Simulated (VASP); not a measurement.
# TiSe2 (P-3m1) in VASP: a series of runs, part 2 of 2

VASP 6.6.1. Earlier steps stand in the parts before.

### 5 Single point, BLYP

This run uses another cell than the first one, of 22.10 Å³/atom.

Input file INCAR:

```
SYSTEM = TiSe2
  PREC = Accurate
  ENCUT = 500
  EDIFF = 1E-6
  ISMEAR = -1
  SIGMA = 0.05
  LREAL = .FALSE.
  LASPH = .TRUE.
  NELM = 120
  ALGO = Normal
  ISIF = 2
  LWAVE = .FALSE.
  LCHARG = .TRUE.
  GGA = B5
  ALDAX = 1.0
  AGGAX = 1.0
  AGGAC = 1.0
  ALDAC = 0.0
  LELF = .TRUE.
  LVHAR = .TRUE.
  NBANDS = 19
  GGA_COMPAT = .FALSE.
```

Input file KPOINTS:

```
Automatic mesh
0
G
  9 9 5
  0 0 0
```

Input file POSCAR:

```
TiSe2
1.0
    3.5594179010      0.0000000000      0.0000000000
   -1.7797089505      3.0825463250      0.0000000000
    0.0000000000      0.0000000000      6.0437627482
Se Ti
2 1
Direct
    0.6666666667      0.3333333333      0.7448000000
    0.3333333333      0.6666666667      0.2552000000
    0.0000000000      0.0000000000      0.0000000000
```

Potentials or basis: VASP PAW PBE potentials, release 64 (Se, Ti_sv).

On the command line:

```bash
$ cat potpaw_PBE.64/Se/POTCAR potpaw_PBE.64/Ti_sv/POTCAR > POTCAR
$ mpirun -np 1 vasp_std > vasp.out
```

OUTCAR:

```text
SYSTEM = TiSe2
   PREC = Accurate
   ENCUT = 500
   EDIFF = 1E-6
   ISMEAR = -1
   LREAL = .FALSE.
   LASPH = .TRUE.
   NELM = 120
   ISIF = 2
   GGA = B5

 ion  position               nearest neighbor table
   1  0.667  0.333  0.745-   3 2.57   3 2.57   3 2.57
   2  0.333  0.667  0.255-   3 2.57   3 2.57   3 2.57
   3  0.000  0.000  0.000-   1 2.57   2 2.57   1 2.57   2 2.57   1 2.57   2 2.57

  LATTYP: Found a hexagonal cell.
 ALAT       =     3.5594179010
 C/A-ratio  =     1.6979638009

  Lattice vectors:

 A1 = (   3.5594179010,   0.0000000000,   0.0000000000)
 A2 = (  -1.7797089505,   3.0825463250,   0.0000000000)
 A3 = (   0.0000000000,   0.0000000000,   6.0437627482)

Analysis of symmetry for initial positions (statically):
=====================================================================
 Subroutine PRICEL returns:
 Original cell was already a primitive cell.

 Routine SETGRP: Setting up the symmetry group for a
 hexagonal supercell.

 Subroutine GETGRP returns: Found 12 space group operations
 (whereof 12 operations were pure point group operations)
 out of a pool of 24 trial point group operations.

The static configuration has the point symmetry D_3d.

Analysis of symmetry for dynamics (positions and initial velocities):
=====================================================================
 Subroutine PRICEL returns:
 Original cell was already a primitive cell.

 Routine SETGRP: Setting up the symmetry group for a
 hexagonal supercell.

 Subroutine GETGRP returns: Found 12 space group operations
 (whereof 12 operations were pure point group operations)
 out of a pool of 24 trial point group operations.

[... 114 lines left out ...]
   NUPDOWN=      -1.0000    fix difference up-down
   EMIN   =  10.00;   EMAX   =-10.00  energy-range for DOS
   EFERMI =   0.00;   METHOD = LEGACY
   ISMEAR =    -1;   SIGMA  =   0.05  broadening in eV -4-tet -1-fermi 0-gaus
   EFERMI_NEDOS =   21; number of points for ismear=-14 and -15
   IALGO  =     38    algorithm
   IMIX   =      4    mixing-type and parameters
     AMIX     =   0.40;   BMIX     =  1.00
     AMIX_MAG =   1.60;   BMIX_MAG =  1.00
  volume/ion in A,a.u.               =      22.10       149.17
  Fermi-wavevector in a.u.,A,eV,Ry     =   1.166666  2.204679 18.519023  1.361110
  Thomas-Fermi vector in A             =   2.303176
   LORBIT       =      0    0 simple, 1 ext, 2 COOP (PROOUT), +10 PAW based schemes
   GGA     = B5    functional components
   LHFCALC =     F    Hartree Fock is set to
   AEXX    =    0.0000 exact exchange contribution
   IVDW    =     0    specifies the selected vdW correction
   LEPSILON=     F    determine dielectric tensor
   LRPA    =     F    only Hartree local field effects (RPA)
 non-spin polarized calculation
  energy-cutoff  :      500.00
  volume of cell :       66.31
 maximum number of plane-waves:      1708
 NGX is ok and might be reduce to    28
   NGX = 13   NGY = 13   NGZ = 23

 number of electron      23.9999999 magnetization

 Free energy of the ion-electron system (eV)
  ---------------------------------------------------
  ext. energy  EPLUGINS =         0.00000000
  ---------------------------------------------------
  free energy    TOTEN  =       -16.15884028 eV

  energy without entropy =      -16.15193774  energy(sigma->0) =      -16.15538901

 E-fermi :   5.0114     XC(G=0):  -9.3247

 val. band max:        4.9979181651   @ k =   0.4444  -0.0000   0.4000
 cond. band min:       5.0393436930   @ k =   0.0000   0.4444   0.2000
 fundamental gap:      0.0414255279
 Fermi energy:         5.0113792830

 k-point     1 :       0.0000    0.0000    0.0000
  band No.  band energies     occupation
      1     -52.4805      2.00000
      2     -28.8531      2.00000
      3     -28.8531      2.00000
      4     -28.8509      2.00000
      5      -8.8292      2.00000
      6      -7.5008      2.00000
[... 505 lines left out ...]
      6      -7.3443      2.00000
[... 11 lines left out ...]
     18      12.2032      0.00000
     19      12.7055      0.00000

 [... further k-points ...]

------------------------ aborting loop because EDIFF is reached ----------------------------------------

  FORCE on cell =-STRESS in cart. coord.  units (eV):
  Direction    XX          YY          ZZ          XY          YZ          ZX
  --------------------------------------------------------------------------------------
  -------------------------------------------------------------------------------------
  Total        1.8403944      1.8403944      1.7181660      0.0000000      0.0000000      0.0000000
  in kB       44.4657369     44.4657369     41.5125775      0.0000000      0.0000000      0.0000000
  external PRESSURE =      43.4813504 kB  Pullay stress =       0.0000000 kB

 VOLUME and BASIS-vectors are now :
 -----------------------------------------------------------------------------
  energy-cutoff  :      500.00
  volume of cell :       66.31
      direct lattice vectors                 reciprocal lattice vectors
     3.559417901  0.000000000  0.000000000     0.280944814  0.162203564  0.000000000
    -1.779708951  3.082546325  0.000000000     0.000000000  0.324407128  0.000000000
     0.000000000  0.000000000  6.043762748     0.000000000  0.000000000  0.165459837

 POSITION                                       TOTAL-FORCE (eV/Angst)
 -----------------------------------------------------------------------------------
      1.77971      1.02752      4.50139         0.000000      0.000000     -0.022022
     -0.00000      2.05503      1.54237        -0.000000     -0.000000      0.022022
      0.00000      0.00000      0.00000        -0.000000      0.000000      0.000000
 -----------------------------------------------------------------------------------
    total drift:                                0.000000     -0.000000     -0.000000

  FREE ENERGIE OF THE ION-ELECTRON SYSTEM (eV)
  ---------------------------------------------------
  free  energy   TOTEN  =       -16.1588402769 eV

  energy  without entropy=      -16.1519377376  energy(sigma->0) =      -16.15538901
```

Wall time 55 s (1 thread of AMD EPYC 9R45 (Zen 5), shared host); peak memory 0.18 GiB.

What came out:

| Quantity | Value |
| --- | --- |
| Free energy | -16.1588 eV |
| Pressure | 4.3 GPa |
| Largest force | 0.022 eV/Å |
| Band gap on the k mesh | zero (bands 12 and 13 overlap by 0.50 eV) |

Forces in eV/Å, atoms in the order of the input:
```
Se   0.000  0.000 -0.022
Se   0.000  0.000  0.022
Ti   0.000  0.000  0.000
```

Stress tensor (GPa, compression positive):
```
4.45 0.00 0.00
0.00 4.45 0.00
0.00 0.00 4.15
```

Levels at points of the mesh, in eV from the Fermi level:
```
           k point  band 9  band 10  band 11  band 12  band 13  band 14  band 15  band 16
(0.00, 0.00, 0.00)   -2.31     0.12     0.39     0.39     0.40     0.40     0.62     3.14
```

Caveat: the cell stands under pressure; the PAW data sets were made with another functional, which shifts forces and pressure a little; this functional lacks dispersion, which binds the layers, so the pressure and a relaxed spacing across them are unreliable.

### 6 Single point, SVWN5

This run uses another cell than the first one, of 22.10 Å³/atom.

Input file INCAR:

```
SYSTEM = TiSe2
ALGO = Normal
EDIFF = 1E-6
ENCUT = 500
GGA = VW
GGA_COMPAT = .False.
ISIF = 2
ISMEAR = -1
LASPH = .True.
LCHARG = .False.
LREAL = .False.
LWAVE = .False.
NBANDS = 19
NELM = 120
PREC = Accurate
SIGMA = 0.05
```

Input file KPOINTS:

```
k-points
0
Gamma
  9 9 5
  0 0 0
```

POSCAR is that of step 5.

Potentials or basis: VASP PAW PBE potentials, release 64 (Se, Ti_sv).

On the command line:

```bash
$ cat potpaw_PBE.64/Se/POTCAR potpaw_PBE.64/Ti_sv/POTCAR > POTCAR
$ mpirun -np 1 vasp_std > vasp.out
```

Run time: 32 s. Hardware: 1 thread of AMD EPYC 9R45 (Zen 5), shared host; peak memory 0.16 GiB.

Results (log left out):

| Item | Value |
| --- | --- |
| Free energy | -20.2548 eV |
| Pressure | -6.1 GPa |
| Largest force | 0.440 eV/Å |
| Band gap on the k mesh | zero (bands 12 and 13 overlap by 0.57 eV) |

Forces on the atoms (eV/Å):
```
Se   0.000  0.000  0.440
Se   0.000  0.000 -0.440
Ti   0.000  0.000  0.000
```

Stress tensor (GPa, compression positive):
```
-6.42  0.00  0.00
 0.00 -6.42  0.00
 0.00  0.00 -5.34
```

Levels at points of the mesh, in eV from the Fermi level:
```
           k point  band 8  band 9  band 10  band 11  band 12  band 13  band 14  band 15  band 16  band 17
(0.00, 0.00, 0.00)   -2.22   -2.22     0.22     0.44     0.44     0.50     0.50     0.61     3.27     3.27
```

Caveat: the cell stands under tension; the PAW data sets were made with another functional, which shifts forces and pressure a little.

### 7 The runs side by side

| level | cell | gap on the mesh (eV) | pressure (GPa) | largest force (eV/Å) |
| --- | --- | --- | --- | --- |
| BLYP | a = 3.512, b = 3.512, c = 5.964 Å, angles 90.0, 90.0, 120.0°, 3 atoms | none | 8.2 | 0.43 |
| SVWN5 | a = 3.512, b = 3.512, c = 5.964 Å, angles 90.0, 90.0, 120.0°, 3 atoms | none | -3.1 | 0.06 |
| SVWN5 | a = 3.536, b = 3.536, c = 6.004 Å, angles 90.0, 90.0, 120.0°, 3 atoms | none | -4.6 | 0.26 |
| BLYP | a = 3.559, b = 3.559, c = 6.044 Å, angles 90.0, 90.0, 120.0°, 3 atoms | none | 4.3 | 0.02 |
| SVWN5 | a = 3.559, b = 3.559, c = 6.044 Å, angles 90.0, 90.0, 120.0°, 3 atoms | none | -6.1 | 0.44 |

Alike in all rows: task single point; potentials or basis VASP PAW PBE potentials, release 64 (Se, Ti_sv); no spin polarisation; k mesh 9 × 9 × 5; cutoff (eV) 500; smearing fermi-dirac 0.05 eV.

Caveats: the PAW data sets were made with another functional, which shifts forces and pressure a little; the cell stands under tension (at least some runs); the cell stands under pressure (at least some runs); this functional lacks dispersion, which binds the layers, so the pressure and a relaxed spacing across them are unreliable (at least some runs).

Total energies depend on the potentials used, so only differences within one code and one set of settings carry meaning.
